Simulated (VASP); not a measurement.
A run of VASP 6.6.1 is set up as follows.

File INCAR:

```
ALGO = Normal
EDIFF = 1E-6
ENCUT = 500
GGA_COMPAT = F
ISIF = 2
ISMEAR = -1
LASPH = T
LCHARG = F
LREAL = F
LWAVE = F
NBANDS = 12
NELM = 120
PREC = Accurate
SIGMA = 0.1
```

Contents of KPOINTS:

```
k-points
0
Gamma
  17 17 17
```

POSCAR

```
Ag
1.0
   -1.5910680314      1.5910680314      1.5910680314
    1.5910680314     -1.5910680314      1.5910680314
    1.5910680314      1.5910680314     -1.5910680314
Ag
1
Direct
    0.0000000000      0.0000000000      0.0000000000
```

Potentials or basis: VASP PAW LDA potentials, release 64 (Ag).

Run with:

```console
$ cat potpaw_LDA.64/Ag/POTCAR > POTCAR
$ mpirun -np 1 vasp_std > vasp.out
```

Question: Predict the pressure.

Answer: 0.2 GPa.

Question: Predict the band gap on the k mesh.

Answer: Zero (an odd number of electrons rules out a gap without spin polarisation).

Time and hardware: the LDA single point behind this took 17 s on one MPI rank of Intel Xeon 8481C. The host was shared with other jobs.
